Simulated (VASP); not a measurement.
# HgTe: single point with PBEsol

The system is HgTe.

```xyz
4
Lattice="2.9246 -2.9251 0.0000 2.9246 2.9251 0.0000 0.0000 0.0000 6.3091" Properties=species:S:1:pos:R:3 pbc="T T T"
Hg    2.9246    1.4636    4.7318
Hg    2.9246   -1.4636    1.5773
Te    2.9246   -1.4618    4.7318
Te    2.9246    1.4618    1.5773
```

This cell differs from its parent crystal: strain -0.025 along x and y, +0.050 along z.

```yaml
Program: VASP 6.6.1
Task: single point
Functional: PBEsol
Potentials_or_basis: VASP PAW PBE potentials, release 64 (Hg, Te)
Cutoff: 520 eV
k_mesh: 12 × 12 × 8
Occupations: gaussian, width 0.15 eV
Spin: no spin polarisation
```

- Pressure: 1.1 GPa
- Band gap on the k mesh: zero (bands 18 and 19 overlap by 2.78 eV)

Stress tensor (GPa, compression positive):
```
 2.33  0.00  0.00
 0.00  2.31  0.00
 0.00  0.00 -1.26
```

Levels at points of the mesh, in eV from the Fermi level:
```csv
k point,band 14,band 15,band 16,band 17,band 18,band 19,band 20,band 21,band 22,band 23
"(0.00, 0.00, 0.00)",-2.43,-2.29,-2.28,-0.93,-0.93,-0.72,-0.43,5.00,6.75,7.50
"(0.50, 0.00, 0.00)",-5.12,-2.30,-2.30,0.48,0.48,2.72,2.72,4.54,4.54,4.79
"(0.50, 0.50, 0.00)",-4.65,-2.98,-2.98,-2.94,-2.94,-2.14,-2.14,4.63,4.63,8.31
"(0.00, 0.00, 0.50)",-2.99,-1.60,-1.60,-1.60,-1.60,0.22,0.22,5.54,5.54,5.64
"(0.50, 0.00, 0.50)",-5.69,0.08,0.08,0.64,0.64,2.42,2.42,3.72,3.72,4.10
"(0.50, 0.50, 0.50)",-4.29,-3.80,-3.80,-3.80,-3.80,1.21,1.21,4.38,4.38,6.57
```

Run time: 5.6 min on 1 thread of Intel(R) Xeon(R) Platinum 8488C (Sapphire Rapids), with other jobs on the host, peak memory 0.61 GiB.

Caveat: the cell differs from its parent crystal (strain -0.025 along x and y, +0.050 along z); the PAW data sets were made with another functional, which shifts forces and pressure a little; spin-orbit coupling is left out, which moves the levels of the heavy elements.
